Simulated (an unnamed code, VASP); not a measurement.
**One calculation of Hg, two programs**

File INCAR:

```
SYSTEM = Hg
PREC     = Accurate       ! precision mode
ENCUT    = 520            ! plane-wave cutoff, eV
EDIFF    = 1E-8           ! SCF threshold, eV
ISMEAR   = -1             ! smearing method
SIGMA    = 0.03           ! smearing width, eV
LREAL    = .False.        ! projectors in reciprocal space
LASPH    = .True.         ! aspherical terms in the spheres
NELM     = 60             ! most SCF steps
ALGO     = Normal         ! electronic algorithm
ISIF     = 2              ! what is computed and relaxed
LWAVE    = .False.        ! write WAVECAR
LCHARG   = .False.        ! write CHGCAR
LEFG     = .True.       
NBANDS   = 12             ! bands
```

File KPOINTS:

```
Automatic mesh
0
Gamma
  12 12 12
  0 0 0
```

POSCAR

```
Hg
1.0
    1.7639306470      1.0184058339      2.2778150453
   -1.7639306470      1.0184058339      2.2778150453
    0.0000000000     -2.0368116678      2.2778150453
Hg
1
Direct
    0.0000000000      0.0000000000      0.0000000000
```

Input for the unnamed code:

```yaml
crystal:
  lattice:
    - [1.763930647, 1.0184058339, 2.2778150453]
    - [-1.763930647, 1.0184058339, 2.2778150453]
    - [0.0, -2.0368116678, 2.2778150453]
  atoms:
    - { symbol: Hg, position: [0.0, 0.0, 0.0] }
kpoints:
  mp_grid: { grid: [12, 12, 12] }
scf:
  occupations: { method: fermi_dirac, width: 0.03 }
hamiltonian:
  xc: lda
  pseudopotentials: { kind: all_electron, datasets: crystal }
output:
  forces: true
  stress: true
  eigenvalues: true
  efg: { contact_densities: true }
```

Change from the starting cell: volume scaled by 1.06, crystal datasets.

Alike in both runs: task electric field gradients; functional LDA; k mesh 12 × 12 × 12; occupations fermi-dirac, width 0.03 eV; no spin polarisation.

|  | VASP | unnamed code |
| --- | --- | --- |
| version | VASP 6.6.1 | unnamed code |
| potentials or method | VASP PAW LDA potentials, release 64 (Hg), cutoff 520 eV | all-electron PAW with datasets made for the crystal, scalar-relativistic |

|  | VASP | unnamed code | unnamed code less VASP |
| --- | --- | --- | --- |
| pressure (GPa) | -3.2 | -3.6 | -0.41 |
| traceless stress, the component that is largest in VASP (GPa) | -1.38 | -1.60 | -0.226 |
| size of Vzz on the site where it differs most (V/Å²) | 128.3 | 100.5 | -27.79 |

LDA's correlation is that of Perdew and Zunger in VASP and of Perdew and Wang (1992) in the unnamed code. The unnamed code ran all-electron here, and VASP with PAW potentials.

Spin-orbit coupling is off throughout.

How long it took:

|  | unnamed code | VASP |
| --- | --- | --- |
| wall time | 5.9 s | not given |
| run on | 1 thread | 1 core |
| processor | Intel Xeon Platinum 8488C (Sapphire Rapids) | AMD EPYC 9R45 (Zen 5) |
| launch command | `dft run input.yaml --threads 1 --pin off --max-ram 3072MiB --backend cpu --events-out ev --progress --plain --runs-dir out` | `mpirun -np 1 vasp_std > vasp.out` |

Each time is that of a single run on a shared host, so it is rough. A time includes anything else that the run computed. The unnamed code was a development build. These times show the scale of the cost.
